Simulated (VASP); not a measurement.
# AlN (Fm-3m) in VASP: vibrations by perturbation theory with LDA

Aim: the vibrations by perturbation theory of AlN with LDA.

All numbers are computed with VASP 6.6.1; they aren't measurements. Logs are shortened: lines on timing, memory, paths and dates and some standing lists are left out, and cuts for length are marked.

**1. The cell of the first run**

It takes space group Fm-3m (No. 225, cubic). Conventional cell: a = 4.010 Å, b = 4.010 Å, c = 4.010 Å, α = 90.00°, β = 90.00°, γ = 90.00°. Within 2.7 Å of Al (site symmetry m-3m) lie 6 N at 2.01 Å. N (site symmetry m-3m) has 6 Al at 2.01 Å within 2.7 Å.

**2. Vibrations by perturbation theory, LDA**

INCAR

```
SYSTEM = AlN
PREC = Accurate
ENCUT = 600
EDIFF = 1E-8
ISMEAR = 0
SIGMA = 0.01
LREAL = .False.
LASPH = .True.
NELM = 120
ALGO = Normal
ISIF = 2
LWAVE = .False.
LCHARG = .False.
GGA = CA
NBANDS = 11
IBRION = 8
NSW = 1
LEPSILON = .True.
GGA_COMPAT = .False.
```

KPOINTS

```
regular mesh
0
Gamma
  14 14 14
  0 0 0
```

POSCAR

```
AlN
1.0
    0.0000000000      2.0050879255      2.0050879255
    2.0050879255      0.0000000000      2.0050879255
    2.0050879255      2.0050879255      0.0000000000
Al N
1 1
Direct
    0.5000000000      0.5000000000      0.5000000000
    0.0000000000      0.0000000000      0.0000000000
```

Potentials or basis: VASP PAW LDA potentials, release 64 (Al, N).

Launch:

```bash
cat potpaw_LDA.64/Al/POTCAR potpaw_LDA.64/N/POTCAR > POTCAR
mpirun -np 1 vasp_std > vasp.out
```

OUTCAR:

```text
SYSTEM = AlN
   PREC = Accurate
   ENCUT = 600
   EDIFF = 1E-8
   ISMEAR = 0
   LREAL = .False.
   LASPH = .True.
   NELM = 120
   ISIF = 2
   GGA = CA
   IBRION = 8
   NSW = 1
   LEPSILON = .True.

 ion  position               nearest neighbor table
   1  0.500  0.500  0.500-   2 2.01   2 2.01   2 2.01   2 2.01   2 2.01   2 2.01
   2  0.000  0.000  0.000-   1 2.01   1 2.01   1 2.01   1 2.01   1 2.01   1 2.01

  LATTYP: Found a face centered cubic cell.
 ALAT       =     4.0101758510

  Lattice vectors:

 A1 = (   0.0000000000,   2.0050879255,   2.0050879255)
 A2 = (   2.0050879255,   0.0000000000,   2.0050879255)
 A3 = (   2.0050879255,   2.0050879255,   0.0000000000)

Analysis of symmetry for initial positions (statically):
=====================================================================
 Subroutine PRICEL returns:
 Original cell was already a primitive cell.

 Routine SETGRP: Setting up the symmetry group for a
 face centered cubic supercell.

 Subroutine GETGRP returns: Found 48 space group operations
 (whereof 48 operations were pure point group operations)
 out of a pool of 48 trial point group operations.

The static configuration has the point symmetry O_h .

Analysis of symmetry for dynamics (positions and initial velocities):
=====================================================================
 Subroutine PRICEL returns:
 Original cell was already a primitive cell.

 Routine SETGRP: Setting up the symmetry group for a
 face centered cubic supercell.

 Subroutine GETGRP returns: Found 48 space group operations
 (whereof 48 operations were pure point group operations)
 out of a pool of 48 trial point group operations.

The dynamic configuration has the point symmetry O_h .

 Subroutine INISYM returns: Found 48 space group operations
 (whereof 48 operations are pure point group operations),
 and found     1 'primitive' translations

----------------------------------------------------------------------------------------

                                     Primitive cell

  volume of cell :      16.1224

  direct lattice vectors                    reciprocal lattice vectors
     0.000000000  2.005087925  2.005087925    -0.249365623  0.249365623  0.249365623
     2.005087925  0.000000000  2.005087925     0.249365623 -0.249365623  0.249365623
     2.005087925  2.005087925  0.000000000     0.249365623  0.249365623 -0.249365623

  length of vectors
     2.835622538  2.835622538  2.835622538     0.431913929  0.431913929  0.431913929

  position of ions in fractional coordinates (direct lattice)
     0.500000000  0.500000000  0.500000000
     0.000000000  0.000000000  0.000000000

  ion indices of the primitive-cell ions
   primitive index   ion index
                 1           1
                 2           2

----------------------------------------------------------------------------------------

 KPOINTS: regular mesh

Automatic generation of k-mesh.
 Grid dimensions read from file:
[... 487 lines left out ...]
 ------------------------------------------------------

 Free energy of the ion-electron system (eV)
  ---------------------------------------------------
  ---------------------------------------------------
  free energy    TOTEN  =        -0.19038295 eV

  energy without entropy =       -0.19038295

------------------------ aborting loop because EDIFF is reached ----------------------------------------

--------------------------------------- Ionic step        2  -------------------------------------------

------------------------ aborting loop because EDIFF is reached ----------------------------------------

--------------------------------------- Ionic step        3  -------------------------------------------

------------------------ aborting loop because EDIFF is reached ----------------------------------------

 PIEZOELECTRIC TENSOR FIELD DIRECTION 3  (e Angst)
 -----------------------------------------------------------------------------
    -0.00010  0.00000  0.00000           ( -0.00001  0.00000  0.00000)
     0.00000 -0.00010  0.00000           (  0.00000 -0.00001  0.00000)
     0.00000 -0.00000 -0.00015           (  0.00000  0.00000 -0.00002)

 PIEZOELECTRIC TENSOR FIELD DIRECTION 3  (C/m^2)
 -----------------------------------------------------------------------------
    -0.00010  0.00000  0.00000
     0.00000 -0.00010  0.00000
     0.00000 -0.00000 -0.00015

--------------------------------------- Ionic step        4  -------------------------------------------

------------------------ aborting loop because EDIFF is reached ----------------------------------------

[... ionic steps 5 to 6 ...]

--------------------------------------- Ionic step        7  -------------------------------------------

 Free energy of the ion-electron system (eV)
  ---------------------------------------------------
  ---------------------------------------------------
  free energy    TOTEN  =        -0.23344083 eV

  energy without entropy =       -0.23344083

------------------------ aborting loop because EDIFF is reached ----------------------------------------

 INTERNAL STRAIN TENSOR  FOR ION    2  DIRECTION 1   (eV/Angst):
 -----------------------------------------------------------------------------
    -0.01962  0.00000  0.00000
    -0.00000  0.01394  0.00000
     0.00000  0.00000  0.01394

 MACROSCOPIC STATIC DIELECTRIC TENSOR (including local field effects in DFT)
 ------------------------------------------------------
           5.024403     0.000000    -0.000000
           0.000000     5.024403    -0.000000
           0.000000     0.000000     5.024403
 ------------------------------------------------------

 PIEZOELECTRIC TENSOR (including local field effects)  for field in x, y, z        (e  Angst)
          XX          YY          ZZ          XY          YZ          ZX
  --------------------------------------------------------------------------------
  x     0.00000     0.00000     0.00000     0.00000     0.00000     0.00000
  y     0.00000     0.00000     0.00000     0.00000     0.00000     0.00000
  z     0.00000     0.00000     0.00000     0.00000     0.00000     0.00000

 PIEZOELECTRIC TENSOR (including local field effects)  for field in x, y, z        (C/m^2)
          XX          YY          ZZ          XY          YZ          ZX
  --------------------------------------------------------------------------------
  x     0.00000     0.00000     0.00000     0.00000     0.00000     0.00000
  y     0.00000     0.00000     0.00000     0.00000     0.00000     0.00000
  z     0.00000     0.00000     0.00000     0.00000     0.00000     0.00000

 BORN EFFECTIVE CHARGES (including local field effects) (in |e|, cummulative output)
 ---------------------------------------------------------------------------------
 ion    1
    1     2.93543     0.00000     0.00000
    2    -0.00000     2.93543     0.00000
    3     0.00000     0.00000     2.93543
 ion    2
    1    -2.93543    -0.00000     0.00000
    2     0.00000    -2.93543     0.00000
    3     0.00000     0.00000    -2.93543

 INTERNAL STRAIN TENSOR FOR ION    2 for displacements in x,y,z  (eV/Angst):
          X           Y           Z          XY          YZ          ZX
  --------------------------------------------------------------------------------
  x     0.00000     0.00000     0.00000     0.00000     0.00000     0.00000
  y     0.00000     0.00000     0.00000     0.00000     0.00000     0.00000
  z     0.00000     0.00000     0.00000     0.00000     0.00000     0.00000

 SECOND DERIVATIVES (NOT SYMMETRIZED)
 ------------------------------------
               1X          1Y          1Z          2X          2Y          2Z
  1X    -7.986361    0.000000    0.000000    7.986361    0.000000    0.000000
  1Y     0.000000   -7.986361    0.000000    0.000000    7.986361    0.000000
  1Z     0.000000    0.000000   -7.986361    0.000000    0.000000    7.986361
  2X     7.988465    0.000000    0.000000   -7.988465    0.000000    0.000000
  2Y     0.000000    7.988465    0.000000    0.000000   -7.988465    0.000000
  2Z     0.000000    0.000000    7.988465    0.000000    0.000000   -7.988465

 Eigenvectors and eigenvalues of the dynamical matrix
 ----------------------------------------------------

   1 f  =   14.552945 THz    91.438848 2PiTHz  485.433981 cm-1    60.186116 meV
             X         Y         Z           dx          dy          dz
      2.005088  2.005088  2.005088     0.000000    0.584447    0.000000
      0.000000  0.000000  0.000000     0.000000   -0.811432    0.000000
[... 21 lines left out ...]
   6 f/i=    0.000909 THz     0.005711 2PiTHz    0.030321 cm-1     0.003759 meV
             X         Y         Z           dx          dy          dz
      2.005088  2.005088  2.005088     0.000000    0.000000    0.811432
      0.000000  0.000000  0.000000     0.000000    0.000000    0.584447

--------------------------------------------------------------------------------------------------------

 MACROSCOPIC STATIC DIELECTRIC TENSOR IONIC CONTRIBUTION
 ------------------------------------------------------
          12.108003     0.000000     0.000000
           0.000000    12.108003     0.000000
           0.000000     0.000000    12.108003
 ------------------------------------------------------

 ELASTIC MODULI CONTR FROM IONIC RELAXATION (kBar)
 Direction    XX          YY          ZZ          XY          YZ          ZX
 --------------------------------------------------------------------------------
 XX           0.0000      0.0000      0.0000      0.0000      0.0000      0.0000
 YY           0.0000      0.0000      0.0000      0.0000      0.0000      0.0000
 ZZ           0.0000      0.0000      0.0000      0.0000      0.0000      0.0000
 XY           0.0000      0.0000      0.0000      0.0000      0.0000      0.0000
 YZ           0.0000      0.0000      0.0000      0.0000      0.0000      0.0000
 ZX           0.0000      0.0000      0.0000      0.0000      0.0000      0.0000
 --------------------------------------------------------------------------------

 PIEZOELECTRIC TENSOR IONIC CONTR  for field in x, y, z        (C/m^2)
          XX          YY          ZZ          XY          YZ          ZX
  --------------------------------------------------------------------------------
  x     0.00000     0.00000     0.00000     0.00000     0.00000     0.00000
  y     0.00000     0.00000     0.00000     0.00000     0.00000     0.00000
  z     0.00000     0.00000     0.00000     0.00000     0.00000     0.00000
```

It took 3 min on 1 thread of Intel Xeon Platinum 8259CL at 2.50GHz (Skylake/Cascade Lake), shared host; peak memory 0.25 GiB.

What came out:

```yaml
Electronic_dielectric_tensor_diagonal: 5.02
Born_charges_mean_of_the_diagonal: Al +2.94; N -2.94 e
Highest_phonon_frequency_at_Γ_LO-TO_splitting_left_out: 485 cm⁻¹
```

Phonon frequencies in cm⁻¹ (negative: imaginary):
| q point | frequencies |
| --- | --- |
| (0.000, 0.000, 0.000) | 0 0 0 485 485 485 |

Electronic dielectric tensor:
```
5.02 0.00 0.00
0.00 5.02 0.00
0.00 0.00 5.02
```

Born effective charge tensors (e):
atom 1, Al
```
2.94 0.00 0.00
0.00 2.94 0.00
0.00 0.00 2.94
```
atom 2, N
```
-2.94  0.00  0.00
 0.00 -2.94  0.00
 0.00  0.00 -2.94
```
